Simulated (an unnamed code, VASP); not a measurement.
## Si3O in VASP and in the unnamed code

```
CELL_PARAMETERS angstrom
3.74150 0.00000 0.00000
0.00000 3.74150 0.00000
0.00000 0.00000 3.74150
ATOMIC_POSITIONS crystal
Si 0.00000 0.50000 0.50000
Si 0.50000 0.00000 0.50000
Si 0.50000 0.50000 0.00000
O 0.00000 0.00000 0.00000
```

Alike in both runs: functional PBE; k mesh 12 × 12 × 12; occupations gaussian, width 0.1 eV; no spin polarisation.

The unnamed code relaxed the structure, and its values are those at the end. VASP's run is a single point on that final structure, the one shown.

|  | VASP | unnamed code |
| --- | --- | --- |
| version | VASP 6.6.1 | unnamed code |
| potentials or method | VASP PAW PBE potentials, release 64 (Si, O) | scalar-relativistic, plane waves, PAW |
| plane-wave cutoff (eV) | 520 | 420 |
| valence electrons in the cell | 18 | 18 |

The unnamed code gave:

```
gap on the k mesh at the Fermi level (eV) : none
pressure (GPa)                            : 0.0
```

Estimate VASP's values.

gap on the k mesh at the Fermi level (eV): none; pressure (GPa): -0.1.

A gap of «none» marks a metal or a gap that the smearing closes.

Cost of the runs:

|  | VASP | unnamed code |
| --- | --- | --- |
| wall time | not given | 22 s |
| run on | 1 core | 1 thread |
| processor | Intel Xeon Platinum 8559C (Emerald Rapids) | Intel Xeon Platinum 8488C (Sapphire Rapids) |
| launch command | `mpirun -np 1 vasp_std > vasp.out` | `dft run input.yaml --threads 1 --pin off --max-ram 2560MiB --backend cpu --events-out ev --progress --plain --runs-dir out` |

Each time is that of a single run on a host shared with other jobs, which can slow it. The unnamed code's time covers its whole relaxation, of 6 steps. The unnamed code was a development build. These times show the scale of the cost.
